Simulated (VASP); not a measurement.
Write the native input for VASP 6.6.1 that does the following.

```yaml
Task: single point
Functional: PBE
Potentials_or_basis: VASP PAW PBE potentials, release 64 (Sn_d, Te, S)
Cutoff: 500 eV
k_mesh: 3 × 3 × 2
Occupations: gaussian, width 0.15 eV
Spin: no spin polarisation
Dipole_correction: no
Further_INCAR_settings: ALGO = Normal; EDIFF = 1e-06; NBANDS = 31
```

The structure of SnTeS4 lies in POSCAR:

```
SnTeS4
1.0
    4.4757491964      0.0000000026      0.0000000000
   -2.2378746004      3.8761125037      0.0000000000
    0.0000000000      0.0000000000      7.2390806010
Sn Te S
1 1 4
Direct
    0.0000000000      0.0000000000      0.0000000000
    0.0000000000      0.0000000000      0.5000000000
    0.3333333333      0.6666666667      0.7430905366
    0.6666666667      0.3333333333      0.7430905366
    0.6666666667      0.3333333333      0.2569094634
    0.3333333333      0.6666666667      0.2569094634
```

The cell was generated, and may not be a known phase.

The input as run:

INCAR

```
PREC = Accurate ; ENCUT = 500
EDIFF = 1E-6 ; ISMEAR = 0
SIGMA = 0.15 ; LREAL = F
LASPH = T ; NELM = 120
ALGO = Normal ; ISIF = 2
LWAVE = F ; LCHARG = T
GGA = PE ; LELF = T
LVHAR = T ; NBANDS = 31
GGA_COMPAT = F
```

KPOINTS

```
regular mesh
0
Gamma
  3 3 2
```

Potentials or basis: VASP PAW PBE potentials, release 64 (Sn_d, Te, S).

The run is started by

```sh
$ cat potpaw_PBE.64/Sn_d/POTCAR potpaw_PBE.64/Te/POTCAR potpaw_PBE.64/S/POTCAR > POTCAR
$ mpirun -np 1 vasp_std > vasp.out
```

Results of the run:

The pressure is 0.3 GPa. The largest force is 0.048 eV/Å and the band gap on the k mesh is zero (bands 22 and 23 overlap by 1.00 eV).

Caveat: the k points lie up to 0.54 Å⁻¹ apart, too coarse for converged energies and pressures of a metal; spin-orbit coupling is left out, which moves the levels of the heavy elements.

Run time: 81 s on 1 thread of Intel Xeon 8481C, with other jobs on the host, peak memory 0.25 GiB.
